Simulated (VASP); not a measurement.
# Y2Te (Fm-3m) in VASP: single point with r2SCAN

Aim: the single point of Y2Te with r2SCAN.

Program: VASP 6.6.1. These are calculated values, not measurements. Logs are shortened: lines on timing, memory, paths and dates and some standing lists are left out, and cuts for length are marked.

### 1 The cell of the first run

The structure is cubic, space group Fm-3m (No. 225). Conventional cell: a = 7.617 Å, b = 7.617 Å, c = 7.617 Å, α = 90.00°, β = 90.00°, γ = 90.00°. Y (site symmetry -43m) has 4 Te at 3.30 Å and 6 Y at 3.81 Å within 4.3 Å. Te (site symmetry m-3m) has 8 Y at 3.30 Å within 4.3 Å.

### 2 Single point, r2SCAN

File POSCAR:

```
Y2Te
1.0
    0.0000000000      3.8086670000      3.8086670000
    3.8086670000      0.0000000000      3.8086670000
    3.8086670000      3.8086670000      0.0000000000
Y Te
2 1
Direct
    0.2500000000      0.2500000000      0.2500000000
    0.7500000000      0.7500000000      0.7500000000
    0.0000000000      0.0000000000      0.0000000000
```

File INCAR.step1:

```
SYSTEM = Y2Te
ALGO = Normal ; EDIFF = 1E-5
ENCUT = 550 ; GGA = PE
GGA_COMPAT = .FALSE. ; ISMEAR = -1
LASPH = .TRUE. ; LCHARG = .FALSE.
LREAL = .FALSE. ; LWAVE = .TRUE.
NBANDS = 21 ; NELM = 120
PREC = Accurate ; SIGMA = 0.1
```

File INCAR.step2:

```
SYSTEM = Y2Te
ALGO = Normal ; EDIFF = 1E-6
ENCUT = 550 ; GGA_COMPAT = .FALSE.
ISIF = 2 ; ISMEAR = -1
ISTART = 1 ; LASPH = .TRUE.
LCHARG = .TRUE. ; LELF = .TRUE.
LMIXTAU = .TRUE. ; LREAL = .FALSE.
LVHAR = .TRUE. ; LWAVE = .FALSE.
METAGGA = R2SCAN ; NBANDS = 21
NELM = 120 ; PREC = Accurate
SIGMA = 0.1
```

File KPOINTS:

```
k-points
0
G
  8 8 8
  0 0 0
```

Potentials or basis: VASP PAW PBE potentials, release 64 (Y_sv, Te).

The run is started by

```console
> cat potpaw_PBE.64/Y_sv/POTCAR potpaw_PBE.64/Te/POTCAR > POTCAR
> cp INCAR.step1 INCAR
> mpirun -np 1 vasp_std > vasp.out
> cp INCAR.step2 INCAR
> mpirun -np 1 vasp_std > vasp.out
```

OUTCAR:

```text
SYSTEM = Y2Te
   EDIFF = 1E-6
   ENCUT = 550
   ISIF = 2
   ISMEAR = -1
   ISTART = 1
   LASPH = .TRUE.
   LREAL = .FALSE.
   METAGGA = R2SCAN
   NELM = 120
   PREC = Accurate

 ion  position               nearest neighbor table
   1  0.250  0.250  0.250-   3 3.30   3 3.30   3 3.30   3 3.30   2 3.81   2 3.81   2 3.81   2 3.81
                             2 3.81   2 3.81
   2  0.750  0.750  0.750-   3 3.30   3 3.30   3 3.30   3 3.30   1 3.81   1 3.81   1 3.81   1 3.81
                             1 3.81   1 3.81
   3  0.000  0.000  0.000-   2 3.30   2 3.30   2 3.30   1 3.30   2 3.30   1 3.30   1 3.30   1 3.30

  LATTYP: Found a face centered cubic cell.
 ALAT       =     7.6173340000

  Lattice vectors:

 A1 = (   0.0000000000,   3.8086670000,   3.8086670000)
 A2 = (   3.8086670000,   0.0000000000,   3.8086670000)
 A3 = (   3.8086670000,   3.8086670000,   0.0000000000)

Analysis of symmetry for initial positions (statically):
=====================================================================
 Subroutine PRICEL returns:
 Original cell was already a primitive cell.

 Routine SETGRP: Setting up the symmetry group for a
 face centered cubic supercell.

 Subroutine GETGRP returns: Found 48 space group operations
 (whereof 48 operations were pure point group operations)
 out of a pool of 48 trial point group operations.

The static configuration has the point symmetry O_h .

Analysis of symmetry for dynamics (positions and initial velocities):
=====================================================================
 Subroutine PRICEL returns:
 Original cell was already a primitive cell.

 Routine SETGRP: Setting up the symmetry group for a
 face centered cubic supercell.

 Subroutine GETGRP returns: Found 48 space group operations
 (whereof 48 operations were pure point group operations)
 out of a pool of 48 trial point group operations.

The dynamic configuration has the point symmetry O_h .

 Subroutine INISYM returns: Found 48 space group operations
 (whereof 48 operations are pure point group operations),
 and found     1 'primitive' translations

----------------------------------------------------------------------------------------

                                     Primitive cell

  volume of cell :     110.4966

  direct lattice vectors                    reciprocal lattice vectors
     0.000000000  3.808667000  3.808667000    -0.131279526  0.131279526  0.131279526
     3.808667000  0.000000000  3.808667000     0.131279526 -0.131279526  0.131279526
     3.808667000  3.808667000  0.000000000     0.131279526  0.131279526 -0.131279526

  length of vectors
     5.386268526  5.386268526  5.386268526     0.227382810  0.227382810  0.227382810

  position of ions in fractional coordinates (direct lattice)
     0.250000000  0.250000000  0.250000000
     0.750000000  0.750000000  0.750000000
     0.000000000  0.000000000  0.000000000

  ion indices of the primitive-cell ions
   primitive index   ion index
                 1           1
                 2           2
                 3           3

----------------------------------------------------------------------------------------

 KPOINTS: k-points

Automatic generation of k-mesh.
 Grid dimensions read from file:
 generate k-points for:    8    8    8

 Generating k-lattice:

  Cartesian coordinates                     Fractional coordinates (reciprocal lattice)
    -0.016409941  0.016409941  0.016409941     0.125000000  0.000000000  0.000000000
     0.016409941 -0.016409941  0.016409941     0.000000000  0.125000000  0.000000000
     0.016409941  0.016409941 -0.016409941     0.000000000  0.000000000  0.125000000

  Length of vectors
     0.028422851  0.028422851  0.028422851

  Shift w.r.t. Gamma in fractional coordinates (k-lattice)
     0.000000000  0.000000000  0.000000000

 Subroutine IBZKPT returns following result:
 ===========================================

 Found     29 irreducible k-points:

 Following reciprocal coordinates:
            Coordinates               Weight
  0.000000  0.000000  0.000000      1.000000
  0.125000  0.000000  0.000000      8.000000
  0.250000  0.000000  0.000000      8.000000
  0.375000  0.000000  0.000000      8.000000
  0.500000  0.000000  0.000000      4.000000
  0.125000  0.125000  0.000000      6.000000
[... 16 lines left out ...]
  0.500000  0.250000  0.125000     48.000000
 -0.375000  0.250000  0.125000     24.000000
 [... further k-points ...]
   k-points           NKPTS =     29   k-points in BZ     NKDIM =     29   number of bands    NBANDS=     21
   number of dos      NEDOS =    301   number of ions     NIONS =      3
   total plane-waves  NPLWV =  74088
   dimension x,y,z NGX =    42 NGY =   42 NGZ =   42
   dimension x,y,z NGXF=    84 NGYF=   84 NGZF=   84
   ions per type =               2   1
   NGX,Y,Z   is equivalent  to a cutoff of  12.96, 12.96, 12.96 a.u.
   NGXF,Y,Z  is equivalent  to a cutoff of  25.93, 25.93, 25.93 a.u.
 SYSTEM =  Y2Te
   PREC   = accura    normal or accurate (medium, high low for compatibility)
   ISTART =      1    job   : 0-new  1-cont  2-samecut
   ICHARG =      0    charge: 1-file 2-atom 10-const
   ISPIN  =      1    spin polarized calculation?
   LNONCOLLINEAR =      F non collinear calculations
   LSORBIT =      F    spin-orbit coupling
   LASPH  =      T    aspherical Exc in radial PAW
   ENCUT  =  550.0 eV  40.42 Ry    6.36 a.u.  10.30 10.30 10.30*2*pi/ulx,y,z
   NELM   =    120;   NELMIN=  2; NELMDL=  0     # of ELM steps
   EDIFF  = 0.1E-05   stopping-criterion for ELM
   LREAL  =      F    real-space projection
   EDIFFG = 0.1E-04   stopping-criterion for IOM
   NSW    =      0    number of steps for IOM
   IBRION =     -1    ionic relax: 0-MD 1-quasi-New 2-CG
   NFREE  =      0    steps in history (QN), initial steepest desc. (CG)
   ISIF   =      2    stress and relaxation
   ISYM   =      2    0-nonsym 1-usesym 2-fastsym
   POTIM  = 0.5000    time-step for ionic-motion
   TEBEG  =    0.0;   TEEND  =   0.0 temperature during run
   PSTRESS=    0.0 pullay stress
   NELECT =      28.0000    total number of electrons
   NUPDOWN=      -1.0000    fix difference up-down
   EMIN   =  10.00;   EMAX   =-10.00  energy-range for DOS
   EFERMI =   0.00;   METHOD = LEGACY
   ISMEAR =    -1;   SIGMA  =   0.10  broadening in eV -4-tet -1-fermi 0-gaus
   EFERMI_NEDOS =   21; number of points for ismear=-14 and -15
   IALGO  =     38    algorithm
   IMIX   =      4    mixing-type and parameters
     AMIX     =   0.40;   BMIX     =  1.00
     AMIX_MAG =   1.60;   BMIX_MAG =  1.00
  volume/ion in A,a.u.               =      36.83       248.56
  Fermi-wavevector in a.u.,A,eV,Ry     =   1.035964  1.957687 14.602053  1.073221
  Thomas-Fermi vector in A             =   2.170332
   LORBIT       =      0    0 simple, 1 ext, 2 COOP (PROOUT), +10 PAW based schemes
   METAGGA = R2SCAN    functional components
   LHFCALC =     F    Hartree Fock is set to
   AEXX    =    0.0000 exact exchange contribution
   IVDW    =     0    specifies the selected vdW correction
   LEPSILON=     F    determine dielectric tensor
   LRPA    =     F    only Hartree local field effects (RPA)
 non-spin polarized calculation
  energy-cutoff  :      550.00
  volume of cell :      110.50
 maximum number of plane-waves:      3287
 NGX is ok and might be reduce to    42

 number of electron      28.0000002 magnetization

 Free energy of the ion-electron system (eV)
  ---------------------------------------------------
  ext. energy  EPLUGINS =         0.00000000
  ---------------------------------------------------
  free energy    TOTEN  =       -67.40630298 eV

  energy without entropy =      -67.24002765  energy(sigma->0) =      -67.32316532

 E-fermi :   4.0830     XC(G=0):  -9.3568

 val. band max:        4.0792972251   @ k =   0.5000   0.3750   0.0000
 cond. band min:       4.1061846512   @ k =   0.3750   0.2500   0.0000
 fundamental gap:      0.0268874261
 Fermi energy:         4.0830332738

 k-point     1 :       0.0000    0.0000    0.0000
  band No.  band energies     occupation
      1     -41.0290      2.00000
      2     -40.9964      2.00000
      3     -20.4098      2.00000
      4     -20.4098      2.00000
      5     -20.4098      2.00000
      6     -20.2740      2.00000
[... 13 lines left out ...]
     20       7.0836      0.00000
     21       7.0836      0.00000

 k-point     2 :       0.1250    0.0000    0.0000
  band No.  band energies     occupation
      1     -41.0277      2.00000
      2     -40.9976      2.00000
      3     -20.4063      2.00000
      4     -20.4050      2.00000
      5     -20.4050      2.00000
      6     -20.2813      2.00000
[... 13 lines left out ...]
     20       7.1352      0.00000
     21       7.1352      0.00000

 k-point     3 :       0.2500    0.0000    0.0000
  band No.  band energies     occupation
      1     -41.0241      2.00000
      2     -41.0010      2.00000
      3     -20.3958      2.00000
      4     -20.3912      2.00000
      5     -20.3911      2.00000
      6     -20.3009      2.00000
[... 13 lines left out ...]
     20       6.5590      0.00000
     21       6.5590      0.00000

 k-point     4 :       0.3750    0.0000    0.0000
  band No.  band energies     occupation
      1     -41.0187      2.00000
      2     -41.0062      2.00000
      3     -20.3788      2.00000
      4     -20.3700      2.00000
      5     -20.3700      2.00000
      6     -20.3270      2.00000
[... 13 lines left out ...]
     20       5.8910      0.00000
     21       6.1932      0.00000

 k-point     5 :       0.5000    0.0000    0.0000
  band No.  band energies     occupation
      1     -41.0125      2.00000
      2     -41.0124      2.00000
      3     -20.3609      2.00000
      4     -20.3486      2.00000
      5     -20.3468      2.00000
      6     -20.3468      2.00000
[... 13 lines left out ...]
     20       5.5192      0.00000
     21       6.8107      0.00000

 k-point     6 :       0.1250    0.1250    0.0000
  band No.  band energies     occupation
      1     -41.0273      2.00000
      2     -40.9979      2.00000
      3     -20.4134      2.00000
      4     -20.4134      2.00000
      5     -20.3856      2.00000
      6     -20.3027      2.00000
[... 13 lines left out ...]
     20       7.4818      0.00000
     21       7.4844      0.00000

 k-point     7 :       0.2500    0.1250    0.0000
  band No.  band energies     occupation
      1     -41.0247      2.00000
      2     -41.0004      2.00000
      3     -20.4127      2.00000
      4     -20.4116      2.00000
      5     -20.3604      2.00000
      6     -20.3326      2.00000
[... 13 lines left out ...]
     20       6.9051      0.00000
     21       6.9350      0.00000
[... 291 lines left out ...]
      1     -41.0146      2.00000
      2     -41.0101      2.00000
      3     -20.4576      2.00000
      4     -20.4146      2.00000
      5     -20.4113      2.00000
      6     -20.2824      2.00000
[... 13 lines left out ...]
     20       6.9568      0.00000
     21       7.3391      0.00000

 k-point    21 :       0.5000    0.5000    0.0000
  band No.  band energies     occupation
      1     -41.0178      2.00000
      2     -41.0069      2.00000
      3     -20.4659      2.00000
      4     -20.4346      2.00000
      5     -20.4346      2.00000
      6     -20.2567      2.00000
[... 13 lines left out ...]
     20       6.8598      0.00000
     21       7.4603      0.00000

 k-point    22 :       0.3750    0.2500    0.1250
  band No.  band energies     occupation
      1     -41.0218      2.00000
      2     -41.0032      2.00000
      3     -20.4265      2.00000
      4     -20.3974      2.00000
      5     -20.3675      2.00000
      6     -20.3297      2.00000
[... 13 lines left out ...]
     20       6.7820      0.00000
     21       6.9655      0.00000

 k-point    23 :       0.5000    0.2500    0.1250
  band No.  band energies     occupation
      1     -41.0175      2.00000
      2     -41.0074      2.00000
      3     -20.4301      2.00000
      4     -20.3979      2.00000
      5     -20.3747      2.00000
      6     -20.3182      2.00000
[... 13 lines left out ...]
     20       6.4918      0.00000
     21       6.7110      0.00000

 k-point    24 :      -0.3750    0.2500    0.1250
  band No.  band energies     occupation
      1     -41.0124      2.00000
      2     -41.0124      2.00000
      3     -20.4252      2.00000
      4     -20.4149      2.00000
      5     -20.3471      2.00000
      6     -20.3470      2.00000
[... 13 lines left out ...]
     20       6.4163      0.00000
     21       6.8904      0.00000

 [... further k-points ...]

------------------------ aborting loop because EDIFF is reached ----------------------------------------

  FORCE on cell =-STRESS in cart. coord.  units (eV):
  Direction    XX          YY          ZZ          XY          YZ          ZX
  --------------------------------------------------------------------------------------
  -------------------------------------------------------------------------------------
  Total       -4.7798835     -4.7798835     -4.7798835      0.0000000      0.0000000      0.0000000
  in kB      -69.3072853    -69.3072853    -69.3072853      0.0000000      0.0000000      0.0000000
  external PRESSURE =     -69.3072853 kB  Pullay stress =       0.0000000 kB

 VOLUME and BASIS-vectors are now :
 -----------------------------------------------------------------------------
  energy-cutoff  :      550.00
  volume of cell :      110.50
      direct lattice vectors                 reciprocal lattice vectors
     0.000000000  3.808667000  3.808667000    -0.131279526  0.131279526  0.131279526
     3.808667000  0.000000000  3.808667000     0.131279526 -0.131279526  0.131279526
     3.808667000  3.808667000  0.000000000     0.131279526  0.131279526 -0.131279526

 POSITION                                       TOTAL-FORCE (eV/Angst)
 -----------------------------------------------------------------------------------
      1.90433      1.90433      1.90433        -0.000000      0.000000     -0.000000
      5.71300      5.71300      5.71300        -0.000000     -0.000000      0.000000
      0.00000      0.00000      0.00000         0.000000      0.000000     -0.000000
 -----------------------------------------------------------------------------------
    total drift:                               -0.000000     -0.000000     -0.000000

  FREE ENERGIE OF THE ION-ELECTRON SYSTEM (eV)
  ---------------------------------------------------
  free  energy   TOTEN  =       -67.4063029799 eV

  energy  without entropy=      -67.2400276521  energy(sigma->0) =      -67.32316532
```

Wall time 7.5 min (1 thread of Intel Xeon 8481C, shared host); peak memory 0.34 GiB.

What came out:

```
Free energy            : -67.4063 eV
Pressure               : -6.9 GPa
Band gap on the k mesh : zero (bands 14 and 15 overlap by 0.90 eV)
```

Caveat: the cell stands under tension; the PAW data sets were made with another functional, which shifts forces and pressure a little; spin-orbit coupling is left out, which moves the levels of the heavy elements.

The gap in the log of VASP goes by the Fermi energy; the results here count the filled bands.